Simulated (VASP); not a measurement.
Input of a VASP 6.6.1 run:

INCAR

```
PREC = Accurate
ENCUT = 520
EDIFF = 1E-6
ISMEAR = -1
SIGMA = 0.02
LREAL = Auto
LASPH = True
NELM = 120
ALGO = Normal
ISIF = 2
LWAVE = False
LCHARG = False
GGA = PE
NBANDS = 72
GGA_COMPAT = False
```

Contents of KPOINTS:

```
Automatic mesh
0
Gamma
  1 1 1
```

Contents of POSCAR:

```
H3C2N
1.0
    8.4521230000      0.1080500000     -0.0564350000
    0.1080500000      8.5920930000      0.0485120000
   -0.0564350000      0.0485120000      8.4990690000
C N H
12 6 18
Direct
    0.9697927449      0.5733496865      0.4440152108
    0.9726849156      0.5684051962      0.2723261807
    0.4232059062      0.9160361937      0.6514766356
    0.2690499635      0.9387992697      0.5808566567
    0.0753021967      0.3184157533      0.8535173317
    0.2053915326      0.3691703846      0.7474679965
    0.8582144650      0.8551957624      0.8317200480
    0.7794302834      0.9546338851      0.9477950996
    0.4902858534      0.5511067371      0.0301837757
    0.4122254780      0.6473020616      0.1315040538
    0.6887911840      0.2069090937      0.4430643352
    0.5402213306      0.1986393372      0.3380900895
    0.9291694605      0.5709635334      0.1408200234
    0.1485422362      0.9645849518      0.5142315042
    0.3065740698      0.3925021923      0.6629150135
    0.7156958855      1.0528718653      1.0244078942
    0.3082198342      0.7046758165      0.1887511624
    0.4260872978      0.2123686176      0.2673638501
    1.0719604363      0.5282615746      0.5071342593
    0.9449945864      0.6919785762      0.4833660610
    0.8763446588      0.4891467021      0.4806440595
    0.5062626093      0.9372433792      0.5486487261
    0.4515245362      0.9856949443      0.7591965372
    0.4379782256      0.7904582203      0.6902603793
    0.0473281944      0.4040096936      0.9440412413
   -0.0252540021      0.2841720195      0.7646824655
    0.1031439986      0.2013783001      0.9151180756
    0.7700874126      0.7954796796      0.7659273707
    0.9513381193      0.9184100125      0.7594755214
    0.9253310112      0.7636789186      0.8846820121
    0.6023632497      0.4963853799      0.0829754085
    0.4166760027      0.4600811678     -0.0264269354
    0.5316043632      0.6219303451     -0.0746870031
    0.7211389691      0.3259557598      0.4336809963
    0.6608957297      0.1723415119      0.5651368425
    0.7673553167      0.1182956658      0.3891799135
```

Potentials or basis: VASP PAW PBE potentials, release 64 (C, N, H).

Launch:

```console
$ cat potpaw_PBE.64/C/POTCAR potpaw_PBE.64/N/POTCAR potpaw_PBE.64/H/POTCAR > POTCAR
$ mpirun -np 1 vasp_gam > vasp.out
```

(1) Estimate the largest force.

(2) Estimate the band gap on the k mesh.

Answers

(1) 7.080 eV/Å.

(2) 5.79 eV.

Caveat: the k points lie up to 0.74 Å⁻¹ apart; the atoms stand as in a frame of molecular dynamics.

Cost: the PBE single point behind this (36 atoms in its input) took 78 s (wall time) on one MPI rank of Intel Xeon 8481C. The host was shared with other jobs, which can slow a run.
